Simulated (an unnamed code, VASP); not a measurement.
**One calculation of HfO2, two programs**

```
Hf O
1.0
     3.60430    0.00000    0.00000
     0.00000    3.60430    0.00000
     0.00000    0.00000    5.26397
Hf O
2 4
Direct
  0.50000 0.50000 0.50000
  0.00000 0.00000 0.00000
  0.00000 0.49742 0.69484
  0.50000 0.99742 0.80833
  0.50000 0.99742 0.30833
  0.00000 0.49742 0.19484
```

Change from the starting cell: all O atoms moved +0.013 Å, as atom 3 towards its neighbour atom 2 (Hf) at 2.420 Å.

Alike in both runs: task single point; functional PBE; k mesh 6 × 6 × 4; occupations gaussian, width 0.05 eV; no spin polarisation.

|  | VASP | unnamed code |
| --- | --- | --- |
| version | VASP 6.6.1 | unnamed code |
| potentials or method | VASP PAW PBE potentials, release 64 (Hf_pv, O) | scalar-relativistic, plane waves, PAW |
| plane-wave cutoff (eV) | 520 | 420 |
| valence electrons in the cell | 44 | 76 |

```csv
,VASP,unnamed code,unnamed code less VASP
gap on the k mesh at the Fermi level (eV),4.65,4.67,+0.022
least direct gap on the mesh (eV),4.72,4.73,+0.016
pressure (GPa),-3.1,0.0,+3.14
"traceless stress, the component that is largest in VASP (GPa)",0.12,0.00,-0.120
rms of the force components (eV/Å),0.056,0.052,-0.0037
```

Atom by atom the forces differ by 0.023 eV/Å (rms over components). With one functional, cell and mesh, what is left measures potentials, basis and numerics. VASP's potentials hold 44 valence electrons a cell and the unnamed code's 76, so a difference there can come from the potentials and not from the codes.

Spin-orbit coupling is off throughout.

How long it took:

- unnamed code: 13 s of wall time on 1 thread of an Arm Neoverse V2, started by `dft run input.yaml --threads 1 --pin off --max-ram 2560MiB --backend cpu --events-out ev --progress --plain --runs-dir out`.

Each time is that of a single run on a shared host, so it is rough. A time includes anything else that the run computed. The unnamed code was a development build. These times show the scale of the cost.
